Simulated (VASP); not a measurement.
# BAs (r.bp) in VASP: single point with PBEsol

Aim: the single point of BAs (r.bp) with PBEsol.

Program: VASP 6.6.1. These are calculated values, not measurements. Logs are shortened: lines on timing, memory, paths and dates and some standing lists are left out, and cuts for length are marked.

**1. The cell of the first run**

The cell holds a slab with vacuum, 2 atoms: a = 3.451 Å, b = 3.451 Å, c = 21.820 Å, α = 90.00°, β = 90.00°, γ = 120.00°.

**2. Single point, PBEsol**

The input, INCAR:

```
ALGO = Normal
DIPOL = 0.5 0.5 0.670
EDIFF = 1E-6
ENCUT = 420
GGA = PS
GGA_COMPAT = False
IDIPOL = 3
ISIF = 2
ISMEAR = 0
LASPH = True
LCHARG = False
LDIPOL = True
LREAL = False
LWAVE = False
NBANDS = 11
NELM = 120
NELMDL = -8
PREC = Accurate
SIGMA = 0.04
```

The input, KPOINTS:

```
k-points
0
Gamma
  12 12 1
```

The input, POSCAR:

```
BAs
1.0
    3.4506422843      0.0000000000      0.0000000000
   -1.7253211422      2.9883438775      0.0000000000
    0.0000000000      0.0000000000     21.8200000000
B As
1 1
Direct
    0.3333333333      0.6666666667      0.6701135228
    0.0000000000      0.0000000000      0.6691178304
```

Potentials or basis: VASP PAW PBE potentials, release 64 (B, As).

On the command line:

```bash
cat potpaw_PBE.64/B/POTCAR potpaw_PBE.64/As/POTCAR > POTCAR
mpirun -np 1 vasp_std > vasp.out
```

OUTCAR:

```text
EDIFF = 1E-6
   ENCUT = 420
   GGA = PS
   ISIF = 2
   ISMEAR = 0
   LASPH = True
   LREAL = False
   NELM = 120
   NELMDL = -8
   PREC = Accurate

 ion  position               nearest neighbor table
   1  0.333  0.667  0.670-   2 1.99   2 1.99   2 1.99
   2  0.000  0.000  0.669-   1 1.99   1 1.99   1 1.99

  LATTYP: Found a hexagonal cell.
 ALAT       =     3.4506422843
 C/A-ratio  =     6.3234604466

  Lattice vectors:

 A1 = (   3.4506422843,   0.0000000000,   0.0000000000)
 A2 = (  -1.7253211422,   2.9883438775,   0.0000000000)
 A3 = (   0.0000000000,   0.0000000000,  21.8200000000)

Analysis of symmetry for initial positions (statically):
=====================================================================
 Subroutine PRICEL returns:
 Original cell was already a primitive cell.

 Routine SETGRP: Setting up the symmetry group for a
 hexagonal supercell.

 Subroutine GETGRP returns: Found  6 space group operations
 (whereof  6 operations were pure point group operations)
 out of a pool of 24 trial point group operations.

The static configuration has the point symmetry C_3v.

Analysis of symmetry for dynamics (positions and initial velocities):
=====================================================================
 Subroutine PRICEL returns:
 Original cell was already a primitive cell.

 Routine SETGRP: Setting up the symmetry group for a
 hexagonal supercell.

 Subroutine GETGRP returns: Found  6 space group operations
 (whereof  6 operations were pure point group operations)
 out of a pool of 24 trial point group operations.

The dynamic configuration has the point symmetry C_3v.

 Subroutine INISYM returns: Found  6 space group operations
 (whereof  6 operations are pure point group operations),
 and found     1 'primitive' translations

----------------------------------------------------------------------------------------

                                     Primitive cell

  volume of cell :     225.0014

  direct lattice vectors                    reciprocal lattice vectors
     3.450642284  0.000000000  0.000000000     0.289801120  0.167316755  0.000000000
    -1.725321142  2.988343878  0.000000000     0.000000000  0.334633510  0.000000000
     0.000000000  0.000000000 21.820000000     0.000000000  0.000000000  0.045829514

  length of vectors
     3.450642284  3.450642284 21.820000000     0.334633510  0.334633510  0.045829514

  position of ions in fractional coordinates (direct lattice)
     0.333333333  0.666666667  0.670113523
     0.000000000  0.000000000  0.669117830

  ion indices of the primitive-cell ions
   primitive index   ion index
                 1           1
                 2           2

----------------------------------------------------------------------------------------

 KPOINTS: k-points

Automatic generation of k-mesh.
 Grid dimensions read from file:
 generate k-points for:   12   12    1

 Generating k-lattice:

  Cartesian coordinates                     Fractional coordinates (reciprocal lattice)
     0.024150093  0.013943063  0.000000000     0.083333333 -0.000000000  0.000000000
     0.000000000  0.027886126  0.000000000     0.000000000  0.083333333  0.000000000
     0.000000000  0.000000000  0.045829514     0.000000000  0.000000000  1.000000000

  Length of vectors
     0.027886126  0.027886126  0.045829514

  Shift w.r.t. Gamma in fractional coordinates (k-lattice)
     0.000000000  0.000000000  0.000000000

 Subroutine IBZKPT returns following result:
 ===========================================

 Found     19 irreducible k-points:

 Following reciprocal coordinates:
            Coordinates               Weight
  0.000000  0.000000  0.000000      1.000000
  0.083333  0.000000  0.000000      6.000000
  0.166667  0.000000  0.000000      6.000000
  0.250000  0.000000  0.000000      6.000000
  0.333333 -0.000000  0.000000      6.000000
  0.416667 -0.000000  0.000000      6.000000
[... 11 lines left out ...]
  0.333333  0.250000  0.000000     12.000000
  0.333333  0.333333  0.000000      2.000000
   k-points           NKPTS =     19   k-points in BZ     NKDIM =     19   number of bands    NBANDS=     11
   number of dos      NEDOS =    301   number of ions     NIONS =      2
   total plane-waves  NPLWV =  86400
   dimension x,y,z NGX =    24 NGY =   24 NGZ =  150
   dimension x,y,z NGXF=    48 NGYF=   48 NGZF=  300
   ions per type =               1   1
   NGX,Y,Z   is equivalent  to a cutoff of  11.56, 11.56, 11.43 a.u.
   NGXF,Y,Z  is equivalent  to a cutoff of  23.13, 23.13, 22.86 a.u.
 SYSTEM =  unknown system
   PREC   = accura    normal or accurate (medium, high low for compatibility)
   ISTART =      0    job   : 0-new  1-cont  2-samecut
   ICHARG =      2    charge: 1-file 2-atom 10-const
   ISPIN  =      1    spin polarized calculation?
   LNONCOLLINEAR =      F non collinear calculations
   LSORBIT =      F    spin-orbit coupling
   LASPH  =      T    aspherical Exc in radial PAW
   ENCUT  =  420.0 eV  30.87 Ry    5.56 a.u.   5.77  5.77 36.46*2*pi/ulx,y,z
   NELM   =    120;   NELMIN=  2; NELMDL= -8     # of ELM steps
   EDIFF  = 0.1E-05   stopping-criterion for ELM
   LREAL  =      F    real-space projection
   EDIFFG = 0.1E-04   stopping-criterion for IOM
   NSW    =      0    number of steps for IOM
   IBRION =     -1    ionic relax: 0-MD 1-quasi-New 2-CG
   NFREE  =      0    steps in history (QN), initial steepest desc. (CG)
   ISIF   =      2    stress and relaxation
   ISYM   =      2    0-nonsym 1-usesym 2-fastsym
   POTIM  = 0.5000    time-step for ionic-motion
   TEBEG  =    0.0;   TEEND  =   0.0 temperature during run
   PSTRESS=    0.0 pullay stress
   NELECT =       8.0000    total number of electrons
   NUPDOWN=      -1.0000    fix difference up-down
   EMIN   =  10.00;   EMAX   =-10.00  energy-range for DOS
   EFERMI =   0.00;   METHOD = LEGACY
   ISMEAR =     0;   SIGMA  =   0.04  broadening in eV -4-tet -1-fermi 0-gaus
   EFERMI_NEDOS =   21; number of points for ismear=-14 and -15
   IALGO  =     38    algorithm
   IMIX   =      4    mixing-type and parameters
     AMIX     =   0.40;   BMIX     =  1.00
     AMIX_MAG =   1.60;   BMIX_MAG =  1.00
  volume/ion in A,a.u.               =     112.50       759.19
  Fermi-wavevector in a.u.,A,eV,Ry     =   0.538323  1.017283  3.942857  0.289792
  Thomas-Fermi vector in A             =   1.564500
   LORBIT       =      0    0 simple, 1 ext, 2 COOP (PROOUT), +10 PAW based schemes
   GGA     = PS    functional components
   LHFCALC =     F    Hartree Fock is set to
   AEXX    =    0.0000 exact exchange contribution
   IVDW    =     0    specifies the selected vdW correction
   LEPSILON=     F    determine dielectric tensor
   LRPA    =     F    only Hartree local field effects (RPA)
 non-spin polarized calculation
 Gauss-broadening in eV      SIGMA  =   0.04
  energy-cutoff  :      420.00
  volume of cell :      225.00
 maximum number of plane-waves:      4422
 NGX is ok and might be reduce to    24
   NGX = 11   NGY = 11   NGZ = 73

 dipolmoment           0.000000      0.000000     -0.000000 electrons x Angstroem

 number of electron       7.9999999 magnetization

 dipolmoment           0.000000      0.000000      0.000857 electrons x Angstroem

 Free energy of the ion-electron system (eV)
  ---------------------------------------------------
  ext. energy  EPLUGINS =         0.00000000
  ---------------------------------------------------
  free energy    TOTEN  =       -11.19544058 eV

  energy without entropy =      -11.19544058  energy(sigma->0) =      -11.19544058

 E-fermi :  -3.5635     XC(G=0):  -1.9572

 val. band max:       -3.7538945464   @ k =   0.3333   0.3333   0.0000
 cond. band min:      -2.9667168145   @ k =   0.3333   0.3333   0.0000
 fundamental gap:      0.7871777320
 Fermi energy:        -3.5634735946

 k-point     1 :       0.0000    0.0000    0.0000
  band No.  band energies     occupation
      1     -17.2698      2.00000
      2      -7.4520      2.00000
      3      -5.3041      2.00000
      4      -5.3041      2.00000
      5      -0.6564      0.00000
      6       0.1238      0.00000
      7       0.8375      0.00000
      8       0.8375      0.00000
      9       1.1261      0.00000
     10       1.4136      0.00000
     11       2.2041      0.00000

 k-point     2 :       0.0833    0.0000    0.0000
  band No.  band energies     occupation
      1     -17.1785      2.00000
      2      -7.3484      2.00000
      3      -5.9445      2.00000
      4      -5.5017      2.00000
      5      -0.3705      0.00000
      6       0.2339      0.00000
      7       1.0016      0.00000
      8       1.2361      0.00000
      9       1.2381      0.00000
     10       1.5311      0.00000
     11       2.3069      0.00000

 k-point     3 :       0.1667    0.0000    0.0000
  band No.  band energies     occupation
      1     -16.9080      2.00000
      2      -7.2991      2.00000
      3      -7.0404      2.00000
      4      -5.9610      2.00000
      5      -0.4542      0.00000
      6       0.5633      0.00000
      7       1.5502      0.00000
      8       1.8667      0.00000
      9       2.0201      0.00000
     10       2.0634      0.00000
     11       2.2922      0.00000
[... 197 lines left out ...]
 k-point    18 :       0.3333    0.2500    0.0000
  band No.  band energies     occupation
      1     -14.7384      2.00000
      2     -11.4161      2.00000
      3      -9.1768      2.00000
      4      -4.1985      2.00000
      5      -2.5391      0.00000
      6       1.8342      0.00000
      7       2.8837      0.00000
      8       3.8834      0.00000
      9       4.5517      0.00000
     10       5.5366      0.00000
     11       5.7162      0.00000

 k-point    19 :       0.3333    0.3333    0.0000
  band No.  band energies     occupation
      1     -14.5765      2.00000
      2     -11.4759      2.00000
      3      -9.5156      2.00000
      4      -3.7539      2.00000
      5      -2.9667      0.00000
      6       2.5284      0.00000
      7       2.6047      0.00000
      8       4.4835      0.00000
      9       4.9959      0.00000
     10       5.6237      0.00000
     11       5.8779      0.00000

------------------------ aborting loop because EDIFF is reached ----------------------------------------

 vacuum level on the upper side and lower side of the slab       (xc-potential included)        -0.001        -0.016

  FORCE on cell =-STRESS in cart. coord.  units (eV):
  Direction    XX          YY          ZZ          XY          YZ          ZX
  --------------------------------------------------------------------------------------
  -------------------------------------------------------------------------------------
  Total       -2.2455665     -2.2455665     -0.0068742      0.0000000      0.0000000      0.0000000
  in kB      -15.9901025    -15.9901025     -0.0489491      0.0000000      0.0000000      0.0000000
  external PRESSURE =     -10.6763847 kB  Pullay stress =       0.0000000 kB

 VOLUME and BASIS-vectors are now :
 -----------------------------------------------------------------------------
  energy-cutoff  :      420.00
  volume of cell :      225.00
      direct lattice vectors                 reciprocal lattice vectors
     3.450642284  0.000000000  0.000000000     0.289801120  0.167316755  0.000000000
    -1.725321142  2.988343878  0.000000000     0.000000000  0.334633510  0.000000000
     0.000000000  0.000000000 21.820000000     0.000000000  0.000000000  0.045829514

 POSITION                                       TOTAL-FORCE (eV/Angst)
 -----------------------------------------------------------------------------------
     -0.00000      1.99223     14.62188        -0.000000     -0.000000     -0.032724
      0.00000      0.00000     14.60015         0.000000      0.000000      0.032724
 -----------------------------------------------------------------------------------
    total drift:                               -0.000001      0.000000      0.000041

  FREE ENERGIE OF THE ION-ELECTRON SYSTEM (eV)
  ---------------------------------------------------
  free  energy   TOTEN  =       -11.1954405754 eV

  energy  without entropy=      -11.1954405754  energy(sigma->0) =      -11.19544058

 vacuum level on the upper side and lower side of the slab         1.312         1.296
```

Wall time 96 s (1 thread of Intel Xeon 8259CL, shared host); peak memory 0.28 GiB.

Results:

```yaml
Free_energy: -11.1954 eV
Largest_force: 0.033 eV/Å
Band_gap_on_the_k_mesh: 0.79 eV, direct
```

Forces on the atoms (eV/Å):
```
B    0.000  0.000 -0.033
As   0.000  0.000  0.033
```

Caveat: the PAW data sets were made with another functional, which shifts forces and pressure a little.
